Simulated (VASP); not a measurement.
Write the native input for VASP 6.6.1 that does the following.

| Quantity | Value |
| --- | --- |
| Task | relaxation of cell and atoms |
| Functional | LDA |
| Potentials or basis | VASP PAW LDA potentials, release 64 (Pb_d, Te) |
| Cutoff | 500 eV |
| k mesh | 10 × 10 × 10 |
| Occupations | gaussian, width 0.02 eV |
| Spin | no spin polarisation |
| Dipole correction | no |
| Further INCAR settings | ALGO = Normal; EDIFF = 1e-07; IBRION = 2; EDIFFG = -0.002; NSW = 100; ISIF = 3 |

The structure of TePb lies in POSCAR:

```
TePb
1.0
    0.0000000000      3.1904425242      3.1904425242
    3.1904425242      0.0000000000      3.1904425242
    3.1904425242      3.1904425242      0.0000000000
Pb Te
1 1
Direct
    0.0000000000      0.0000000000      0.0000000000
    0.5000000000      0.5000000000      0.5000000000
```

The input as run:

INCAR

```
SYSTEM = TePb
PREC = Accurate ; ENCUT = 500
EDIFF = 1E-7 ; ISMEAR = 0
SIGMA = 0.02 ; LREAL = .FALSE.
LASPH = .TRUE. ; NELM = 120
ALGO = Normal ; ISIF = 3
LWAVE = .FALSE. ; LCHARG = .FALSE.
IBRION = 2 ; NSW = 100
EDIFFG = -0.002 ; GGA_COMPAT = .FALSE.
NELMIN = 4
```

KPOINTS

```
regular mesh
0
G
  10 10 10
  0 0 0
```

Potentials or basis: VASP PAW LDA potentials, release 64 (Pb_d, Te).

Run with:

```sh
$ cat potpaw_LDA.64/Pb_d/POTCAR potpaw_LDA.64/Te/POTCAR > POTCAR
$ mpirun -np 1 vasp_std > vasp.out
```

Results of the run:

```yaml
Relaxed_volume: 32.51 Å³/atom
Relaxed_cell: a = 4.514 Å, b = 4.514 Å, c = 4.514 Å, α = 60.00°, β = 60.00°, γ = 60.00°
Space_group_after_relaxing_to_0.1_Å: Fm-3m (No. 225)
Energy_gained_by_relaxing: 0.0 meV/atom
Ionic_steps: 4
Pressure_after_relaxing: 0.0 GPa
Band_gap_on_the_k_mesh: 0.56 eV
```

Caveat: spin-orbit coupling is left out, which moves the levels of the heavy elements.

Wall time 90 s on 1 thread of Intel Xeon 8481C, on a shared host, peak memory 0.2 GiB.
